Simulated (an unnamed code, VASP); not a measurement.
AlAs in VASP and in the unnamed code

The input INCAR:

```
SYSTEM = AlAs
PREC = Accurate
ENCUT = 500
EDIFF = 1E-6
ISMEAR = 0
SIGMA = 0.01
LREAL = .False.
LASPH = .True.
NELM = 120
ALGO = Normal
ISIF = 2
LWAVE = .False.
LCHARG = .False.
GGA = CA
NBANDS = 11
GGA_COMPAT = .False.
```

The input KPOINTS:

```
regular mesh
0
Gamma
  8 8 8
  0 0 0
```

POSCAR

```
AlAs
1.0
    0.0000000000      2.8389251756      2.8389251756
    2.8389251756      0.0000000000      2.8389251756
    2.8389251756      2.8389251756      0.0000000000
Al As
1 1
Direct
    0.0000000000      0.0000000000      0.0000000000
    0.2500000000      0.2500000000      0.2500000000
```

Input for the unnamed code:

```yaml
crystal:
  lattice:
    - [0.0, 2.8389251756, 2.8389251756]
    - [2.8389251756, 0.0, 2.8389251756]
    - [2.8389251756, 2.8389251756, 0.0]
  atoms:
    - { symbol: Al, position: [0.0, 0.0, 0.0] }
    - { symbol: As, position: [0.25, 0.25, 0.25] }
kpoints:
  mp_grid: { grid: [8, 8, 8] }
  band_path:
    path:
      - [0.0, 0.0, 0.0]
      - [-0.5, -0.5, 0.0]
      - [-0.375, -0.375, 0.25]
      - [-0.375, 0.0, 0.375]
      - [0.0, 0.0, 0.5]
      - [-0.5, -0.25, 0.25]
    npoints: 1
hamiltonian:
  xc: lda
scf:
  occupations: { method: fixed }
  n_extra_bands: 4
output:
  forces: true
  stress: true
  eigenvalues: true
```

Alike in both runs: task single point; functional LDA; k mesh 8 × 8 × 8; no spin polarisation.

```csv
,VASP,unnamed code
version,VASP 6.6.1,unnamed code
potentials or method,"VASP PAW LDA potentials, release 64 (Al, As)","plane waves, PAW"
plane-wave cutoff (eV),500,420
occupations,"gaussian, width 0.01 eV",fixed
valence electrons in the cell,8,18
```

|  | VASP | unnamed code | unnamed code less VASP |
| --- | --- | --- | --- |
| gap on the k mesh at the Fermi level (eV) | 1.35 | 1.37 | +0.012 |
| pressure (GPa) | -1.5 | -1.9 | -0.31 |

LDA's correlation is that of Perdew and Zunger in VASP and of Perdew and Wang (1992) in the unnamed code. VASP's potentials hold 8 valence electrons a cell and the unnamed code's 18, so a difference there can come from the potentials and not from the codes.

Cost of the runs:

|  | VASP | unnamed code |
| --- | --- | --- |
| wall time | not given | 1.2 s |
| run on | 1 core | 2 threads |
| processor | Intel Xeon Platinum 8559C (Emerald Rapids) | not recorded |
| launch command | `mpirun -np 1 vasp_std > vasp.out` | `dft run input.yaml --threads 2 --pin off --max-ram 2211MiB --backend cpu --events-out ev --progress --plain --runs-dir out` |

Each time is that of a single run on a host shared with other jobs, which can slow it. A run may also have computed things that aren't shown. The unnamed code was a development build.
